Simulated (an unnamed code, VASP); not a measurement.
**GaO5 in VASP and in the unnamed code**

```
Ga O
1.0
     4.17064    0.00000    0.00000
    -2.08532    3.61188    0.00000
     0.00000    0.00000    4.24682
Ga O
1 5
Direct
  0.00000 0.00000 0.50000
  0.33333 0.66667 0.58385
  0.66667 0.33333 0.41615
  0.50000 0.00000 0.00000
  0.00000 0.50000 0.00000
  0.50000 0.50000 0.00000
```

Alike in both runs: task relaxation of cell and atoms; functional PBE; k mesh 6 × 6 × 4; occupations gaussian, width 0.1 eV; collinear spin.

|  | VASP | unnamed code |
| --- | --- | --- |
| version | VASP 6.6.1 | unnamed code |
| potentials or method | VASP PAW PBE potentials, release 64 (Ga_d, O) | scalar-relativistic, plane waves, PAW |
| plane-wave cutoff (eV) | 600 | 420 |
| valence electrons in the cell | 43 | 43 |

The unnamed code gave:

- gap on the k mesh at the Fermi level, each at its own relaxed structure (eV): none
- net moment per atom (μB): 0.33
- size of the moment on the site where the two differ most (μB): 0.46
- relaxed volume (Å³/atom): 13.92
- relaxed length of the cell vector where the two differ most in proportion (Å): 8.254

Question: What did VASP give for the same quantities?

Answer: gap on the k mesh at the Fermi level, each at its own relaxed structure (eV): none; net moment per atom (μB): 0.00; size of the moment on the site where the two differ most (μB): 0.00; relaxed volume (Å³/atom): 10.17; relaxed length of the cell vector where the two differ most in proportion (Å): 5.801.

The net moments are unlike, so the other rows may belong to different states. Site moments also hang on the region over which each program counts them. A gap of «none» marks a metal or a gap that the smearing closes. The unnamed code's warnings: cell relax basis refresh.

The k mesh is coarse, so the values compare programs but aren't converged.

Time and hardware:

|  | VASP | unnamed code |
| --- | --- | --- |
| wall time | not given | 7.9 min |
| run on | 1 core | 1 thread |
| processor | virtual AMD Turin | Intel Xeon at 2.5 GHz (Skylake/Cascade Lake) |
| launch command | `mpirun -np 1 vasp_std > vasp.out` | `dft run input.yaml --threads 1 --pin off --max-ram 2560MiB --backend cpu --events-out ev --progress --plain --runs-dir out` |

Each time is that of a single run on a host shared with other jobs, which can slow it. The unnamed code's time covers its whole relaxation, of 34 steps. The unnamed code was a development build. These times show the scale of the cost.
